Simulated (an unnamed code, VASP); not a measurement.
**ZnO: VASP beside the unnamed code**

```
Zn O
1.0
     3.38202    0.00000    0.00000
    -1.69101    2.92892    0.00000
     0.00000    0.00000    4.43234
Zn O
2 2
Direct
  0.33333 0.66667 0.25000
  0.66667 0.33333 0.75000
  0.66667 0.33333 0.25000
  0.33333 0.66667 0.75000
```

Alike in both runs: task single point; functional r2SCAN; k mesh 9 × 9 × 6; no spin polarisation.

|  | VASP | unnamed code |
| --- | --- | --- |
| version | VASP 6.6.1 | unnamed code |
| potentials or method | VASP PAW PBE potentials, release 64 (Zn, O_h) | plane waves, PAW |
| plane-wave cutoff (eV) | 1480 | 500 |
| occupations | gaussian, width 0.01 eV | fixed |
| valence electrons in the cell | 36 | 36 |

```tsv
	VASP	unnamed code	unnamed code less VASP
gap on the k mesh at the Fermi level (eV)	1.57	1.57	+0.006
pressure (GPa)	6.4	5.2	-1.21
traceless stress, the component that is largest in VASP (GPa)	-1.09	-0.84	+0.245
```

VASP's potentials were made for PBE, not for r2SCAN.

Time and hardware:

|  | VASP | unnamed code |
| --- | --- | --- |
| wall time | not given | 4.2 s |
| run on | 1 core | 2 threads |
| processor | Intel Xeon 6975P-C (Granite Rapids) | Arm Neoverse V1 |
| launch command | `mpirun -np 1 vasp_std > vasp.out` | `dft run input.yaml --threads 2 --pin off --max-ram 2764MiB --backend cpu --events-out ev --progress --plain --runs-dir out` |

Each time is that of a single run on a host shared with other jobs, which can slow it. A run may also have computed things that aren't shown. The unnamed code was a development build. These times show the scale of the cost.
